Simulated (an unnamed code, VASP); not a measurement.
# Two plane-wave programs on TiSi2

```xyz
6
Lattice="1.7585 -6.6741 0.0000 1.7585 6.6741 0.0000 0.0000 0.0000 3.5556" Properties=species:S:1:pos:R:3 pbc="T T T"
Ti    1.7585   -5.3062    3.0417
Ti    1.7585    5.3062    1.2639
Si    1.7585   -0.8007    2.6667
Si    1.7585    0.8007    0.8889
Si    1.7585    3.3408    2.6667
Si    1.7585   -3.3408    0.8889
```

Change from the starting cell: all Ti atoms moved +0.375 Å, as atom 1 along Cartesian [0 0 1].

Alike in both runs: task single point; functional PBEsol; k mesh 14 × 14 × 14; occupations gaussian, width 0.15 eV; no spin polarisation.

|  | VASP | unnamed code |
| --- | --- | --- |
| version | VASP 6.6.1 | unnamed code |
| potentials or method | VASP PAW PBE potentials, release 64 (Ti_sv, Si) | scalar-relativistic, plane waves, PAW |
| plane-wave cutoff (eV) | 520 | 420 |
| valence electrons in the cell | 40 | 40 |

The unnamed code gave:

| Property | Result |
| --- | --- |
| gap on the k mesh at the Fermi level (eV) | none |
| pressure (GPa) | 8.3 |
| traceless stress, the component that is largest in VASP (GPa) | -4.98 |
| rms of the force components (eV/Å) | 1.865 |

**Question.** Which values does VASP return?

**Answer.** gap on the k mesh at the Fermi level (eV): none; pressure (GPa): 8.4; traceless stress, the component that is largest in VASP (GPa): -5.02; rms of the force components (eV/Å): 1.873.

VASP's potentials were made for PBE, not for PBEsol. Atom by atom the forces differ by 0.008 eV/Å (rms over components). A gap of «none» marks a metal or a gap that the smearing closes.

Cost of the runs:

|  | VASP | unnamed code |
| --- | --- | --- |
| wall time | not given | 57 s |
| run on | 1 core | 1 thread |
| processor | Intel Xeon 6975P-C (Granite Rapids) | Intel Xeon Platinum 8488C (Sapphire Rapids) |
| launch command | `mpirun -np 1 vasp_std > vasp.out` | `dft run input.yaml --threads 1 --pin off --max-ram 2560MiB --backend cpu --events-out ev --progress --plain --runs-dir out` |

Each run was timed once on a host shared with other jobs, which can slow it. A run may also have computed things that aren't shown. The unnamed code was a development build. These times show the scale of the cost.
